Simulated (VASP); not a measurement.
# Mg2Si3N3 (Fmmm) in VASP: single point with PBE

Aim: the single point of Mg2Si3N3 with PBE.

Everything below comes from runs of VASP 6.6.1. Logs are shortened: lines on timing, memory, paths and dates and some standing lists are left out, and cuts for length are marked.

### 1 The cell of the first run

Symmetry: Fmmm, No. 69, orthorhombic system. The conventional cell has a = 5.872 Å, b = 7.429 Å, c = 11.824 Å, α = 90.00°, β = 90.00°, γ = 90.00°. Within 2.5 Å of Mg (site symmetry 222) lie 2 N at 1.86 Å. Within 3.1 Å of Si (site symmetry mmm) lie 4 Si at 2.37 Å and 2 N at 2.94 Å. Si (site symmetry 2/m) has 4 Si at 2.37 to 2.94 Å and 2 N at 2.37 Å and 2 Mg at 2.96 Å within 3.1 Å. Within 3.1 Å of N (site symmetry mmm) lie 6 Si at 2.37 to 2.94 Å. N (site symmetry 2/m) has 2 Mg at 1.86 Å within 2.5 Å.

The cell was generated, and may not be a known phase.

### 2 Single point, PBE

The input, INCAR:

```
ALGO = Normal ; EDIFF = 1E-6
ENCUT = 840 ; GGA = PE
GGA_COMPAT = False ; ISIF = 2
ISMEAR = 0 ; LASPH = True
LCHARG = False ; LREAL = False
LWAVE = False ; NBANDS = 34
NELM = 120 ; PREC = Accurate
SIGMA = 0.2
```

The input, KPOINTS:

```
k-points
0
Gamma
  4 4 4
```

The input, POSCAR:

```
Mg2Si3N3
1.0
    0.0000000000      3.7144870844      5.9120039509
    2.9360259635      0.0000000000      5.9120039509
    2.9360259635      3.7144870844      0.0000000000
Mg Si N
2 3 3
Direct
    0.7500000000      0.7500000000      0.7500000000
    0.2500000000      0.2500000000      0.2500000000
    0.5000000000      0.5000000000      0.5000000000
    0.0000000000      0.0000000000      0.5000000000
    0.5000000000      0.5000000000      0.0000000000
    0.0000000000      0.0000000000      0.0000000000
    0.5000000000      0.0000000000      0.5000000000
    0.0000000000      0.5000000000      0.0000000000
```

Potentials or basis: VASP PAW PBE potentials, release 64 (Mg_sv, Si, N).

The run is started by

```
$ cat potpaw_PBE.64/Mg_sv/POTCAR potpaw_PBE.64/Si/POTCAR potpaw_PBE.64/N/POTCAR > POTCAR
$ mpirun -np 1 vasp_std > vasp.out
```

OUTCAR:

```text
EDIFF = 1E-6
   ENCUT = 840
   GGA = PE
   ISIF = 2
   ISMEAR = 0
   LASPH = True
   LREAL = False
   NELM = 120
   PREC = Accurate

 ion  position               nearest neighbor table
   1  0.750  0.750  0.750-   7 1.86   8 1.86
   2  0.250  0.250  0.250-   7 1.86   8 1.86
   3  0.500  0.500  0.500-   5 2.37   5 2.37   4 2.37   4 2.37
   4  0.000  0.000  0.500-   6 2.37   6 2.37   3 2.37   3 2.37   5 2.94   5 2.94
   5  0.500  0.500  0.000-   3 2.37   3 2.37   6 2.37   6 2.37   4 2.94   4 2.94
   6  0.000  0.000  0.000-   4 2.37   4 2.37   5 2.37   5 2.37
   7  0.500  0.000  0.500-   1 1.86   2 1.86
   8  0.000  0.500  0.000-   1 1.86   2 1.86

  LATTYP: Found a face centered orthorhombic cell.
 ALAT       =     5.8720519270
 B/A-ratio  =     1.2651410889
 C/A-ratio  =     2.0136075172

  Lattice vectors:

 A1 = (   0.0000000000,   3.7144870844,   5.9120039509)
 A2 = (   2.9360259635,   0.0000000000,   5.9120039509)
 A3 = (   2.9360259635,   3.7144870844,   0.0000000000)

Analysis of symmetry for initial positions (statically):
=====================================================================
 Subroutine PRICEL returns:
 Original cell was already a primitive cell.

 Routine SETGRP: Setting up the symmetry group for a
 face centered orthorhombic supercell.

 Subroutine GETGRP returns: Found  8 space group operations
 (whereof  8 operations were pure point group operations)
 out of a pool of  8 trial point group operations.

The static configuration has the point symmetry D_2h.

Analysis of symmetry for dynamics (positions and initial velocities):
=====================================================================
 Subroutine PRICEL returns:
 Original cell was already a primitive cell.

 Routine SETGRP: Setting up the symmetry group for a
 face centered orthorhombic supercell.

 Subroutine GETGRP returns: Found  8 space group operations
 (whereof  8 operations were pure point group operations)
 out of a pool of  8 trial point group operations.

The dynamic configuration has the point symmetry D_2h.

 Subroutine INISYM returns: Found  8 space group operations
 (whereof  8 operations are pure point group operations),
 and found     1 'primitive' translations

----------------------------------------------------------------------------------------

                                     Primitive cell

  volume of cell :     128.9506

  direct lattice vectors                    reciprocal lattice vectors
     0.000000000  3.714487084  5.912003951    -0.170298222  0.134608087  0.084573692
     2.936025964  0.000000000  5.912003951     0.170298222 -0.134608087  0.084573692
     2.936025964  3.714487084  0.000000000     0.170298222  0.134608087 -0.084573692

  length of vectors
     6.982063092  6.600911996  4.734729428     0.232966802  0.232966802  0.232966802

  position of ions in fractional coordinates (direct lattice)
     0.750000000  0.750000000  0.750000000
     0.250000000  0.250000000  0.250000000
     0.500000000  0.500000000  0.500000000
     1.000000000  0.000000000  0.500000000
     0.500000000  0.500000000  1.000000000
     0.000000000  0.000000000  0.000000000
     0.500000000  0.000000000  0.500000000
     0.000000000  0.500000000  0.000000000

  ion indices of the primitive-cell ions
   primitive index   ion index
                 1           1
                 2           2
                 3           3
                 4           4
                 5           5
                 6           6
                 7           7
                 8           8

----------------------------------------------------------------------------------------

 KPOINTS: k-points

Automatic generation of k-mesh.
 Grid dimensions read from file:
 generate k-points for:    4    4    4

 Generating k-lattice:

  Cartesian coordinates                     Fractional coordinates (reciprocal lattice)
    -0.042574555  0.033652022  0.021143423     0.250000000  0.000000000 -0.000000000
     0.042574555 -0.033652022  0.021143423     0.000000000  0.250000000  0.000000000
     0.042574555  0.033652022 -0.021143423    -0.000000000  0.000000000  0.250000000

  Length of vectors
     0.058241700  0.058241700  0.058241700

  Shift w.r.t. Gamma in fractional coordinates (k-lattice)
     0.000000000  0.000000000  0.000000000

 Subroutine IBZKPT returns following result:
 ===========================================

 Found     18 irreducible k-points:

 Following reciprocal coordinates:
            Coordinates               Weight
  0.000000  0.000000  0.000000      1.000000
  0.250000 -0.000000 -0.000000      8.000000
  0.500000 -0.000000 -0.000000      4.000000
  0.250000  0.250000  0.000000      2.000000
  0.500000  0.250000 -0.000000      8.000000
 -0.250000  0.250000  0.000000      4.000000
[... 10 lines left out ...]
 -0.250000  0.250000  0.500000      2.000000
  0.000000  0.500000  0.500000      1.000000
   k-points           NKPTS =     18   k-points in BZ     NKDIM =     18   number of bands    NBANDS=     34
   number of dos      NEDOS =    301   number of ions     NIONS =      8
   total plane-waves  NPLWV = 215040
   dimension x,y,z NGX =    70 NGY =   64 NGZ =   48
   dimension x,y,z NGXF=   140 NGYF=  128 NGZF=   96
   ions per type =               2   3   3
   NGX,Y,Z   is equivalent  to a cutoff of  16.67, 16.12, 16.85 a.u.
   NGXF,Y,Z  is equivalent  to a cutoff of  33.33, 32.24, 33.71 a.u.
 SYSTEM =  unknown system
   PREC   = accura    normal or accurate (medium, high low for compatibility)
   ISTART =      0    job   : 0-new  1-cont  2-samecut
   ICHARG =      2    charge: 1-file 2-atom 10-const
   ISPIN  =      1    spin polarized calculation?
   LNONCOLLINEAR =      F non collinear calculations
   LSORBIT =      F    spin-orbit coupling
   LASPH  =      T    aspherical Exc in radial PAW
   ENCUT  =  840.0 eV  61.74 Ry    7.86 a.u.  16.50 15.60 11.19*2*pi/ulx,y,z
   NELM   =    120;   NELMIN=  2; NELMDL= -5     # of ELM steps
   EDIFF  = 0.1E-05   stopping-criterion for ELM
   LREAL  =      F    real-space projection
   EDIFFG = 0.1E-04   stopping-criterion for IOM
   NSW    =      0    number of steps for IOM
   IBRION =     -1    ionic relax: 0-MD 1-quasi-New 2-CG
   NFREE  =      0    steps in history (QN), initial steepest desc. (CG)
   ISIF   =      2    stress and relaxation
   ISYM   =      2    0-nonsym 1-usesym 2-fastsym
   POTIM  = 0.5000    time-step for ionic-motion
   TEBEG  =    0.0;   TEEND  =   0.0 temperature during run
   PSTRESS=    0.0 pullay stress
   NELECT =      47.0000    total number of electrons
   NUPDOWN=      -1.0000    fix difference up-down
   EMIN   =  10.00;   EMAX   =-10.00  energy-range for DOS
   EFERMI =   0.00;   METHOD = LEGACY
   ISMEAR =     0;   SIGMA  =   0.20  broadening in eV -4-tet -1-fermi 0-gaus
   EFERMI_NEDOS =   21; number of points for ismear=-14 and -15
   IALGO  =     38    algorithm
   IMIX   =      4    mixing-type and parameters
     AMIX     =   0.40;   BMIX     =  1.00
     AMIX_MAG =   1.60;   BMIX_MAG =  1.00
  volume/ion in A,a.u.               =      16.12       108.78
  Fermi-wavevector in a.u.,A,eV,Ry     =   1.169409  2.209862 18.606192  1.367517
  Thomas-Fermi vector in A             =   2.305882
   LORBIT       =      0    0 simple, 1 ext, 2 COOP (PROOUT), +10 PAW based schemes
   GGA     = PE    functional components
   LHFCALC =     F    Hartree Fock is set to
   AEXX    =    0.0000 exact exchange contribution
   IVDW    =     0    specifies the selected vdW correction
   LEPSILON=     F    determine dielectric tensor
   LRPA    =     F    only Hartree local field effects (RPA)
 non-spin polarized calculation
 Gauss-broadening in eV      SIGMA  =   0.20
  energy-cutoff  :      840.00
  volume of cell :      128.95
 maximum number of plane-waves:      7154
 NGX is ok and might be reduce to    70

 number of electron      47.0000003 magnetization

 Free energy of the ion-electron system (eV)
  ---------------------------------------------------
  ext. energy  EPLUGINS =         0.00000000
  ---------------------------------------------------
  free energy    TOTEN  =       -34.03588185 eV

  energy without entropy =      -33.90945983  energy(sigma->0) =      -33.97267084

 E-fermi :   3.7115     XC(G=0):  -9.6124

 val. band max:        3.6828566162   @ k =   0.2500  -0.0000  -0.0000
 cond. band min:       3.7539284743   @ k =   0.0000   0.2500   0.2500
 fundamental gap:      0.0710718581
 Fermi energy:         3.7115017516

 k-point     1 :       0.0000    0.0000    0.0000
  band No.  band energies     occupation
      1     -70.5313      2.00000
      2     -70.5280      2.00000
      3     -37.4224      2.00000
      4     -37.3805      2.00000
      5     -37.3371      2.00000
      6     -37.3325      2.00000
[... 26 lines left out ...]
     33       9.5369      0.00000
     34      10.0561      0.00000

 k-point     2 :       0.2500   -0.0000   -0.0000
  band No.  band energies     occupation
      1     -70.5308      2.00000
      2     -70.5285      2.00000
      3     -37.4163      2.00000
      4     -37.3866      2.00000
      5     -37.3364      2.00000
      6     -37.3332      2.00000
[... 26 lines left out ...]
     33       9.6958      0.00000
     34      10.5480      0.00000

 k-point     3 :       0.5000   -0.0000   -0.0000
  band No.  band energies     occupation
      1     -70.5296      2.00000
      2     -70.5296      2.00000
      3     -37.4015      2.00000
      4     -37.4015      2.00000
      5     -37.3348      2.00000
      6     -37.3348      2.00000
[... 26 lines left out ...]
     33       9.2456      0.00000
     34      10.0111      0.00000
[... 482 lines left out ...]
 k-point    17 :      -0.2500    0.2500    0.5000
  band No.  band energies     occupation
      1     -70.5312      2.00000
      2     -70.5281      2.00000
      3     -37.4231      2.00000
      4     -37.3800      2.00000
      5     -37.3366      2.00000
      6     -37.3330      2.00000
[... 26 lines left out ...]
     33       9.3354      0.00000
     34       9.8001      0.00000

 k-point    18 :       0.0000    0.5000    0.5000
  band No.  band energies     occupation
      1     -70.5311      2.00000
      2     -70.5282      2.00000
      3     -37.4231      2.00000
      4     -37.3800      2.00000
      5     -37.3366      2.00000
      6     -37.3330      2.00000
[... 26 lines left out ...]
     33       9.3784      0.00000
     34      10.3191      0.00000

------------------------ aborting loop because EDIFF is reached ----------------------------------------

  FORCE on cell =-STRESS in cart. coord.  units (eV):
  Direction    XX          YY          ZZ          XY          YZ          ZX
  --------------------------------------------------------------------------------------
  -------------------------------------------------------------------------------------
  Total       -0.1837122     -0.3113810     -0.0072721      0.0000000      0.0000000      0.0000000
  in kB       -2.2825752     -3.8688258     -0.0903535      0.0000000      0.0000000      0.0000000
  external PRESSURE =      -2.0805848 kB  Pullay stress =       0.0000000 kB

 VOLUME and BASIS-vectors are now :
 -----------------------------------------------------------------------------
  energy-cutoff  :      840.00
  volume of cell :      128.95
      direct lattice vectors                 reciprocal lattice vectors
     0.000000000  3.714487084  5.912003951    -0.170298222  0.134608087  0.084573692
     2.936025964  0.000000000  5.912003951     0.170298222 -0.134608087  0.084573692
     2.936025964  3.714487084  0.000000000     0.170298222  0.134608087 -0.084573692

 POSITION                                       TOTAL-FORCE (eV/Angst)
 -----------------------------------------------------------------------------------
      4.40404      5.57173      8.86801        -0.000000     -0.000000     -0.000000
      1.46801      1.85724      2.95600         0.000000      0.000000      0.000000
      2.93603      3.71449      5.91200         0.000000     -0.000000     -0.000000
      1.46801      1.85724      0.00000         0.000000     -0.000000     -0.000000
      1.46801      1.85724      5.91200         0.000000     -0.000000     -0.000000
      0.00000      0.00000      0.00000         0.000000     -0.000000     -0.000000
      1.46801      3.71449      2.95600         0.000000     -0.000000     -0.000000
      1.46801      0.00000      2.95600         0.000000     -0.000000     -0.000000
 -----------------------------------------------------------------------------------
    total drift:                                0.000000      0.000000      0.000000

  FREE ENERGIE OF THE ION-ELECTRON SYSTEM (eV)
  ---------------------------------------------------
  free  energy   TOTEN  =       -34.0358818487 eV

  energy  without entropy=      -33.9094598258  energy(sigma->0) =      -33.97267084
```

It took 3 min on 1 thread of Intel Xeon 6975P-C (Granite Rapids), shared host; peak memory 0.56 GiB.

Results:

```yaml
Free_energy: -34.0359 eV
Pressure: -0.2 GPa
Band_gap_on_the_k_mesh: zero (an odd number of electrons rules out a gap without spin polarisation)
```

Stress tensor (GPa, compression positive):
```
-0.23  0.00  0.00
 0.00 -0.39  0.00
 0.00  0.00 -0.01
```

Levels at points of the mesh, in eV from the Fermi level:
```csv
k point,band 20,band 21,band 22,band 23,band 24,band 25,band 26,band 27
"(0.00, 0.00, 0.00)",-1.99,-1.85,-0.42,-0.04,0.39,0.72,0.89,1.43
"(0.50, 0.00, 0.00)",-2.27,-1.16,-1.07,-0.21,-0.12,0.11,0.66,2.25
"(0.50, 0.50, 0.00)",-2.00,-1.75,-1.39,-0.81,-0.15,0.39,0.73,0.74
"(0.50, 0.00, 0.50)",-1.36,-0.59,-0.23,-0.03,0.21,0.21,0.77,1.20
"(0.00, 0.50, 0.50)",-1.36,-1.34,-0.58,-0.54,0.07,0.54,0.75,1.31
```

Caveat: the k points lie up to 0.37 Å⁻¹ apart, too coarse for converged energies and pressures of a metal; an odd number of electrons without spin polarisation forces a metal; a magnetic or distorted state may lie lower.

The gap in the log of VASP goes by the Fermi energy; the results here count the filled bands.